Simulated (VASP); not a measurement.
# SrO (Fm-3m) in VASP: single point with PBE

Aim: the single point of SrO with PBE.

All numbers are computed with VASP 6.6.1; they aren't measurements. Logs are shortened: lines on timing, memory, paths and dates and some standing lists are left out, and cuts for length are marked.

## 1. The cell of the first run

The structure is cubic, space group Fm-3m (No. 225). Conventional cell: a = 5.195 Å, b = 5.195 Å, c = 5.195 Å, α = 90.00°, β = 90.00°, γ = 90.00°. Sr (site symmetry m-3m) has 6 O at 2.60 Å within 3.4 Å. Within 3.4 Å of O (site symmetry m-3m) lie 6 Sr at 2.60 Å.

## 2. Single point, PBE

File INCAR:

```
SYSTEM = SrO
PREC = Accurate
ENCUT = 600
EDIFF = 1E-6
ISMEAR = 0
SIGMA = 0.02
LREAL = .False.
LASPH = .True.
NELM = 120
ALGO = Normal
ISIF = 2
LWAVE = .False.
LCHARG = .False.
GGA = PE
NBANDS = 15
GGA_COMPAT = .False.
```

File KPOINTS:

```
regular mesh
0
Gamma
  8 8 8
  0 0 0
```

File POSCAR:

```
SrO
1.0
    0.0000000000      2.5975406445      2.5975406445
    2.5975406445      0.0000000000      2.5975406445
    2.5975406445      2.5975406445      0.0000000000
Sr O
1 1
Direct
    0.0000000000      0.0000000000      0.0000000000
    0.5000000000      0.5000000000      0.5000000000
```

Potentials or basis: VASP PAW PBE potentials, release 64 (Sr_sv, O).

On the command line:

```console
$ cat potpaw_PBE.64/Sr_sv/POTCAR potpaw_PBE.64/O/POTCAR > POTCAR
$ mpirun -np 1 vasp_std > vasp.out
```

OUTCAR:

```text
SYSTEM = SrO
   PREC = Accurate
   ENCUT = 600
   EDIFF = 1E-6
   ISMEAR = 0
   LREAL = .False.
   LASPH = .True.
   NELM = 120
   ISIF = 2
   GGA = PE

 ion  position               nearest neighbor table
   1  0.000  0.000  0.000-   2 2.60   2 2.60   2 2.60   2 2.60   2 2.60   2 2.60
   2  0.500  0.500  0.500-   1 2.60   1 2.60   1 2.60   1 2.60   1 2.60   1 2.60

  LATTYP: Found a face centered cubic cell.
 ALAT       =     5.1950812890

  Lattice vectors:

 A1 = (   0.0000000000,   2.5975406445,   2.5975406445)
 A2 = (   2.5975406445,   0.0000000000,   2.5975406445)
 A3 = (   2.5975406445,   2.5975406445,   0.0000000000)

Analysis of symmetry for initial positions (statically):
=====================================================================
 Subroutine PRICEL returns:
 Original cell was already a primitive cell.

 Routine SETGRP: Setting up the symmetry group for a
 face centered cubic supercell.

 Subroutine GETGRP returns: Found 48 space group operations
 (whereof 48 operations were pure point group operations)
 out of a pool of 48 trial point group operations.

The static configuration has the point symmetry O_h .

Analysis of symmetry for dynamics (positions and initial velocities):
=====================================================================
 Subroutine PRICEL returns:
 Original cell was already a primitive cell.

 Routine SETGRP: Setting up the symmetry group for a
 face centered cubic supercell.

 Subroutine GETGRP returns: Found 48 space group operations
 (whereof 48 operations were pure point group operations)
 out of a pool of 48 trial point group operations.

The dynamic configuration has the point symmetry O_h .

 Subroutine INISYM returns: Found 48 space group operations
 (whereof 48 operations are pure point group operations),
 and found     1 'primitive' translations

----------------------------------------------------------------------------------------

                                     Primitive cell

  volume of cell :      35.0523

  direct lattice vectors                    reciprocal lattice vectors
     0.000000000  2.597540644  2.597540644    -0.192489770  0.192489770  0.192489770
     2.597540644  0.000000000  2.597540644     0.192489770 -0.192489770  0.192489770
     2.597540644  2.597540644  0.000000000     0.192489770  0.192489770 -0.192489770

  length of vectors
     3.673477208  3.673477208  3.673477208     0.333402061  0.333402061  0.333402061

  position of ions in fractional coordinates (direct lattice)
     0.000000000  0.000000000  0.000000000
     0.500000000  0.500000000  0.500000000

  ion indices of the primitive-cell ions
   primitive index   ion index
                 1           1
                 2           2

----------------------------------------------------------------------------------------

 KPOINTS: regular mesh

Automatic generation of k-mesh.
 Grid dimensions read from file:
 generate k-points for:    8    8    8

 Generating k-lattice:

  Cartesian coordinates                     Fractional coordinates (reciprocal lattice)
    -0.024061221  0.024061221  0.024061221     0.125000000  0.000000000  0.000000000
     0.024061221 -0.024061221  0.024061221     0.000000000  0.125000000  0.000000000
     0.024061221  0.024061221 -0.024061221     0.000000000  0.000000000  0.125000000

  Length of vectors
     0.041675258  0.041675258  0.041675258

  Shift w.r.t. Gamma in fractional coordinates (k-lattice)
     0.000000000  0.000000000  0.000000000

 Subroutine IBZKPT returns following result:
 ===========================================

 Found     29 irreducible k-points:

 Following reciprocal coordinates:
            Coordinates               Weight
  0.000000  0.000000  0.000000      1.000000
  0.125000  0.000000  0.000000      8.000000
  0.250000  0.000000  0.000000      8.000000
  0.375000  0.000000  0.000000      8.000000
  0.500000  0.000000  0.000000      4.000000
  0.125000  0.125000  0.000000      6.000000
[... 16 lines left out ...]
  0.500000  0.250000  0.125000     48.000000
 -0.375000  0.250000  0.125000     24.000000
 [... further k-points ...]
   k-points           NKPTS =     29   k-points in BZ     NKDIM =     29   number of bands    NBANDS=     15
   number of dos      NEDOS =    301   number of ions     NIONS =      2
   total plane-waves  NPLWV =  27000
   dimension x,y,z NGX =    30 NGY =   30 NGZ =   30
   dimension x,y,z NGXF=    60 NGYF=   60 NGZF=   60
   ions per type =               1   1
   NGX,Y,Z   is equivalent  to a cutoff of  13.58, 13.58, 13.58 a.u.
   NGXF,Y,Z  is equivalent  to a cutoff of  27.15, 27.15, 27.15 a.u.
 SYSTEM =  SrO
   PREC   = accura    normal or accurate (medium, high low for compatibility)
   ISTART =      0    job   : 0-new  1-cont  2-samecut
   ICHARG =      2    charge: 1-file 2-atom 10-const
   ISPIN  =      1    spin polarized calculation?
   LNONCOLLINEAR =      F non collinear calculations
   LSORBIT =      F    spin-orbit coupling
   LASPH  =      T    aspherical Exc in radial PAW
   ENCUT  =  600.0 eV  44.10 Ry    6.64 a.u.   7.34  7.34  7.34*2*pi/ulx,y,z
   NELM   =    120;   NELMIN=  2; NELMDL= -5     # of ELM steps
   EDIFF  = 0.1E-05   stopping-criterion for ELM
   LREAL  =      F    real-space projection
[... 7 lines left out ...]
   TEBEG  =    0.0;   TEEND  =   0.0 temperature during run
   PSTRESS=    0.0 pullay stress
   NELECT =      16.0000    total number of electrons
   NUPDOWN=      -1.0000    fix difference up-down
   EMIN   =  10.00;   EMAX   =-10.00  energy-range for DOS
   EFERMI =   0.00;   METHOD = LEGACY
   ISMEAR =     0;   SIGMA  =   0.02  broadening in eV -4-tet -1-fermi 0-gaus
   EFERMI_NEDOS =   21; number of points for ismear=-14 and -15
   IALGO  =     38    algorithm
   IMIX   =      4    mixing-type and parameters
     AMIX     =   0.40;   BMIX     =  1.00
     AMIX_MAG =   1.60;   BMIX_MAG =  1.00
  volume/ion in A,a.u.               =      17.53       118.27
  Fermi-wavevector in a.u.,A,eV,Ry     =   1.260499  2.381998 21.617719  1.588858
  Thomas-Fermi vector in A             =   2.394005
   LORBIT       =      0    0 simple, 1 ext, 2 COOP (PROOUT), +10 PAW based schemes
   GGA     = PE    functional components
   LHFCALC =     F    Hartree Fock is set to
   AEXX    =    0.0000 exact exchange contribution
   IVDW    =     0    specifies the selected vdW correction
   LEPSILON=     F    determine dielectric tensor
   LRPA    =     F    only Hartree local field effects (RPA)
 non-spin polarized calculation
 Gauss-broadening in eV      SIGMA  =   0.02
  energy-cutoff  :      600.00
  volume of cell :       35.05
 maximum number of plane-waves:      1211
 NGX is ok and might be reduce to    30

 number of electron      16.0000000 magnetization

 Free energy of the ion-electron system (eV)
  ---------------------------------------------------
  ext. energy  EPLUGINS =         0.00000000
  ---------------------------------------------------
  free energy    TOTEN  =       -12.05629400 eV

  energy without entropy =      -12.05629400  energy(sigma->0) =      -12.05629400

 E-fermi :   1.7276     XC(G=0):  -9.8815

 val. band max:        1.5190250364   @ k =   0.0000   0.0000   0.0000
 cond. band min:       4.8006262223   @ k =   0.5000   0.5000   0.0000
 fundamental gap:      3.2816011859
 Fermi energy:         1.7276370996

 k-point     1 :       0.0000    0.0000    0.0000
  band No.  band energies     occupation
      1     -30.9789      2.00000
      2     -13.5321      2.00000
      3     -12.6472      2.00000
      4     -12.6472      2.00000
      5     -12.6472      2.00000
      6       1.5190      2.00000
      7       1.5190      2.00000
      8       1.5190      2.00000
      9       5.2866      0.00000
     10       7.6617      0.00000
     11       7.6617      0.00000
     12       7.6617      0.00000
     13       9.7604      0.00000
     14       9.7604      0.00000
     15      14.0798      0.00000

 k-point     2 :       0.1250    0.0000    0.0000
  band No.  band energies     occupation
      1     -30.9616      2.00000
      2     -13.9046      2.00000
      3     -12.6586      2.00000
      4     -12.6586      2.00000
      5     -12.3183      2.00000
      6       1.0748      2.00000
      7       1.3331      2.00000
      8       1.3331      2.00000
      9       5.9733      0.00000
     10       7.5143      0.00000
     11       7.9567      0.00000
     12       7.9567      0.00000
     13      10.1469      0.00000
     14      10.1469      0.00000
     15      15.0416      0.00000

 k-point     3 :       0.2500    0.0000    0.0000
  band No.  band energies     occupation
      1     -30.9193      2.00000
      2     -14.4567      2.00000
      3     -12.6858      2.00000
      4     -12.6858      2.00000
      5     -11.8718      2.00000
      6       0.2720      2.00000
      7       0.9302      2.00000
      8       0.9302      2.00000
      9       7.3679      0.00000
     10       7.5551      0.00000
     11       8.7555      0.00000
     12       8.7555      0.00000
     13      11.1167      0.00000
     14      11.1167      0.00000
     15      16.9351      0.00000
[... 343 lines left out ...]
 k-point    23 :       0.5000    0.2500    0.1250
  band No.  band energies     occupation
      1     -30.8545      2.00000
      2     -14.6395      2.00000
      3     -12.9768      2.00000
      4     -12.8053      2.00000
      5     -11.8323      2.00000
      6       0.0152      2.00000
      7       0.6262      2.00000
      8       1.0004      2.00000
      9       7.0151      0.00000
     10       8.5102      0.00000
     11      10.2083      0.00000
     12      10.4183      0.00000
     13      12.3216      0.00000
     14      13.2515      0.00000
     15      15.4484      0.00000

 k-point    24 :      -0.3750    0.2500    0.1250
  band No.  band energies     occupation
      1     -30.8403      2.00000
      2     -14.7030      2.00000
      3     -12.9978      2.00000
      4     -12.8533      2.00000
      5     -11.8028      2.00000
      6      -0.0186      2.00000
      7       0.6840      2.00000
      8       0.7477      2.00000
      9       7.7744      0.00000
     10       8.1291      0.00000
     11      10.5699      0.00000
     12      10.8181      0.00000
     13      12.8264      0.00000
     14      14.1247      0.00000
     15      14.4930      0.00000

 [... further k-points ...]
[... 5 lines left out ...]
  --------------------------------------------------------------------------------------
  -------------------------------------------------------------------------------------
  Total        0.0914693      0.0914693      0.0914693      0.0000000      0.0000000     -0.0000000
  in kB        4.1808895      4.1808895      4.1808895      0.0000000      0.0000000     -0.0000000
  external PRESSURE =       4.1808895 kB  Pullay stress =       0.0000000 kB

 VOLUME and BASIS-vectors are now :
 -----------------------------------------------------------------------------
  energy-cutoff  :      600.00
  volume of cell :       35.05
      direct lattice vectors                 reciprocal lattice vectors
     0.000000000  2.597540644  2.597540644    -0.192489770  0.192489770  0.192489770
     2.597540644  0.000000000  2.597540644     0.192489770 -0.192489770  0.192489770
     2.597540644  2.597540644  0.000000000     0.192489770  0.192489770 -0.192489770

 POSITION                                       TOTAL-FORCE (eV/Angst)
 -----------------------------------------------------------------------------------
      0.00000      0.00000      0.00000        -0.000000     -0.000000      0.000000
      2.59754      2.59754      2.59754         0.000000      0.000000     -0.000000
 -----------------------------------------------------------------------------------
    total drift:                                0.000000      0.000000      0.000000

  FREE ENERGIE OF THE ION-ELECTRON SYSTEM (eV)
  ---------------------------------------------------
  free  energy   TOTEN  =       -12.0562940000 eV

  energy  without entropy=      -12.0562940000  energy(sigma->0) =      -12.05629400
```

Wall time 14 s (1 thread of Intel Xeon 8481C, shared host); peak memory 0.18 GiB.

What came out:

```
Free energy            : -12.0563 eV
Pressure               : 0.4 GPa
Band gap on the k mesh : 3.28 eV (least direct gap 3.39 eV)
```
